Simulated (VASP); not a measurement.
Write the native input for VASP 6.6.1 that does the following.

* Task: single point
* Functional: PBE
* Potentials or basis: VASP PAW PBE potentials, release 64 (Na_pv, C)
* Cutoff: 520 eV
* k mesh: 6 × 6 × 6
* Occupations: gaussian, width 0.1 eV
* Spin: no spin polarisation
* Dipole correction: no
* Further INCAR settings: ALGO = Normal; EDIFF = 1e-06; NBANDS = 40

The structure of Na3C2 lies in POSCAR:

```
Na3C2
1.0
    2.9223270274      1.6872062959      5.3190740375
   -2.9223270274      1.6872062959      5.3190740375
    0.0000000000     -3.3744125919      5.3190740375
Na C
6 4
Direct
    0.0562500000      0.4437500000      0.7500000000
    0.7500000000      0.0562500000      0.4437500000
    0.4437500000      0.7500000000      0.0562500000
    0.9437500000      0.5562500000      0.2500000000
    0.2500000000      0.9437500000      0.5562500000
    0.5562500000      0.2500000000      0.9437500000
    0.8521800000      0.8521800000      0.8521800000
    0.6478200000      0.6478200000      0.6478200000
    0.1478200000      0.1478200000      0.1478200000
    0.3521800000      0.3521800000      0.3521800000
```

These files were run (other wordings do the same):

INCAR

```
PREC = Accurate
ENCUT = 520
EDIFF = 1E-6
ISMEAR = 0
SIGMA = 0.1
LREAL = False
LASPH = True
NELM = 60
ALGO = Normal
ISIF = 2
LWAVE = False
LCHARG = False
GGA = PE
NBANDS = 40
```

KPOINTS

```
regular mesh
0
Gamma
  6 6 6
```

Potentials or basis: VASP PAW PBE potentials, release 64 (Na_pv, C).

The run is started by

```bash
$ cat potpaw_PBE.64/Na_pv/POTCAR potpaw_PBE.64/C/POTCAR > POTCAR
$ mpirun -np 1 vasp_std > vasp.out
```

It gave:

```yaml
Pressure: 11.1 GPa
Largest_force: 0.981 eV/Å
Band_gap_on_the_k_mesh: zero (bands 29 and 30 overlap by 0.56 eV)
```

Caveat: the cell stands under pressure.

It took 100 s on 1 thread of Intel(R) Xeon(R) 6975P-C (Granite Rapids), with other jobs on the host, peak memory 0.38 GiB.
